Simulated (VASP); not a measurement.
TiO2: single point with HSE06

TiO2:

```xyz
3
Lattice="0.0000 2.3968 2.3968 2.3249 0.0000 2.3968 2.3249 2.3968 0.0000" Properties=species:S:1:pos:R:3 pbc="T T T"
Ti    0.0000    0.0000    0.0000
O     1.1625    1.1984    1.1984
O     3.4874    3.5952    3.5952
```

This cell differs from its parent crystal: uniaxial x strain -3.0%.

```yaml
Program: VASP 6.6.1
Task: single point
Functional: HSE06
Potentials_or_basis: VASP PAW PBE potentials, release 64 (Ti_sv, O)
Cutoff: 520 eV
k_mesh: 6 × 6 × 6
Occupations: gaussian, width 0.01 eV
Spin: no spin polarisation
Dipole_correction: no
Grid_for_exact_exchange_PRECFOCK: Normal
Further_INCAR_settings: ALGO = Normal; EDIFF = 1e-06; NBANDS = 19
Share_of_exact_exchange: 0.25
Screening_parameter: 0.2079 1/Å
```

```
Pressure               : 6.1 GPa
Band gap on the k mesh : 2.29 eV (least direct gap 3.19 eV)
```

Stress tensor (GPa, compression positive):
```
18.87  0.00  0.00
 0.00 -0.34  0.00
 0.00  0.00 -0.34
```

Levels at points of the mesh, in eV from the valence-band top:
| k point | band 8 | band 9 | band 10 | band 11 | band 12 | band 13 | band 14 | band 15 | band 16 | band 17 |
| --- | --- | --- | --- | --- | --- | --- | --- | --- | --- | --- |
| (0.00, 0.00, 0.00) | -7.11 | -7.11 | -1.47 | -1.47 | -0.93 | 2.29 | 2.46 | 6.83 | 6.96 | 6.96 |
| (0.50, 0.00, 0.00) | -5.82 | -4.11 | -4.05 | -3.24 | -3.16 | 2.71 | 2.79 | 4.10 | 6.51 | 6.52 |
| (0.50, 0.50, 0.00) | -5.69 | -5.42 | -2.93 | -2.33 | -0.38 | 3.02 | 3.37 | 4.07 | 5.38 | 5.55 |
| (0.00, 0.50, 0.50) | -5.61 | -5.61 | -2.76 | -2.76 | 0.00 | 3.20 | 3.29 | 4.28 | 5.55 | 5.55 |

It took 31 min on 2 MPI ranks on Intel(R) Xeon(R) 6975P-C (Granite Rapids), on a shared host, peak memory 0.26 GiB a rank.

Caveat: the cell differs from its parent crystal (uniaxial x strain -3.0%); the stress differs along the axes, from -0 to 19 GPa; the structure was generated, so it needn't be the stable form of TiO2; the PAW data sets were made with another functional, which shifts forces and pressure a little. A k mesh can miss the band edges.
